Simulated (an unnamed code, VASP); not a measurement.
BaAl2Os in VASP and in the unnamed code

```
Ba Al Os
1.0
     2.17130    1.25360    6.03531
    -2.17130    1.25360    6.03531
     0.00000   -2.50721    6.03531
Ba Al Os
1 2 1
Direct
  0.00000 0.00000 0.00000
  0.19399 0.19399 0.19399
  0.80601 0.80601 0.80601
  0.50000 0.50000 0.50000
```

Alike in both runs: functional PBE; k mesh 6 × 6 × 6; occupations gaussian, width 0.1 eV; no spin polarisation.

The unnamed code relaxed the structure, and its values are those at the end. VASP's run is a single point on that final structure, the one shown.

|  | VASP | unnamed code |
| --- | --- | --- |
| version | VASP 6.6.1 | unnamed code |
| potentials or method | VASP PAW PBE potentials, release 64 (Ba_sv, Al, Os) | scalar-relativistic, plane waves, PAW |
| plane-wave cutoff (eV) | 520 | 420 |
| valence electrons in the cell | 24 | 32 |

|  | VASP | unnamed code | unnamed code less VASP |
| --- | --- | --- | --- |
| gap on the k mesh at the Fermi level (eV) | none | none | - |
| pressure (GPa) | 0.3 | 0.0 | -0.24 |

A gap of «none» marks a metal or a gap that the smearing closes. With one functional, cell and mesh, what is left measures potentials, basis and numerics. VASP's potentials hold 24 valence electrons a cell and the unnamed code's 32, so a difference there can come from the potentials and not from the codes.

Neither program's run includes spin-orbit coupling.

Cost of the runs:

- unnamed code: 45 s of wall time on 1 thread of an Arm Neoverse V1, started by `dft run input.yaml --threads 1 --pin off --max-ram 2560MiB --backend cpu --events-out ev --progress --plain --runs-dir out`.

Each time is that of a single run on a host shared with other jobs, which can slow it. The unnamed code's time covers its whole relaxation, of 10 steps. The unnamed code was a development build. These times show the scale of the cost.
